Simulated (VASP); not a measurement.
Here is a VASP 6.6.1 calculation.

File INCAR:

```
SYSTEM = ThTe2
PREC = Accurate
ENCUT = 500
EDIFF = 1E-6
ISMEAR = 0
SIGMA = 0.05
LREAL = .FALSE.
LASPH = .TRUE.
NELM = 200
ALGO = Normal
ISIF = 2
LWAVE = .FALSE.
LCHARG = .FALSE.
GGA = PE
NBANDS = 19
GGA_COMPAT = .FALSE.
LMAXMIX = 6
```

File KPOINTS:

```
Automatic mesh
0
G
  4 4 4
  0 0 0
```

Contents of POSCAR:

```
ThTe2
1.0
    0.0000000000      4.0458432584      4.0458432584
    4.0458432584      0.0000000000      4.0458432584
    4.0458432584      4.0458432584      0.0000000000
Th Te
1 2
Direct
    0.0000000000      0.0000000000      0.0000000000
    0.2500000000      0.2500000000      0.2500000000
    0.7500000000      0.7500000000      0.7500000000
```

Potentials or basis: VASP PAW PBE potentials, release 64 (Th, Te).

Launch:

```console
$ cat potpaw_PBE.64/Th/POTCAR potpaw_PBE.64/Te/POTCAR > POTCAR
$ mpirun -np 1 vasp_std > vasp.out
```

**Question.** Estimate the pressure.

**Answer.** -7.6 GPa.

**Question.** Estimate the band gap on the k mesh.

**Answer.** 1.01 eV.

Caveat: the cell stands under tension; spin-orbit coupling is left out, which moves the levels of the heavy elements. A k mesh can miss the band edges.

Run time: the PBE single point behind this (3 atoms in its input) took 22 s on one MPI rank of Intel Xeon 6975P-C (Granite Rapids). The host was shared, so the time is rough.
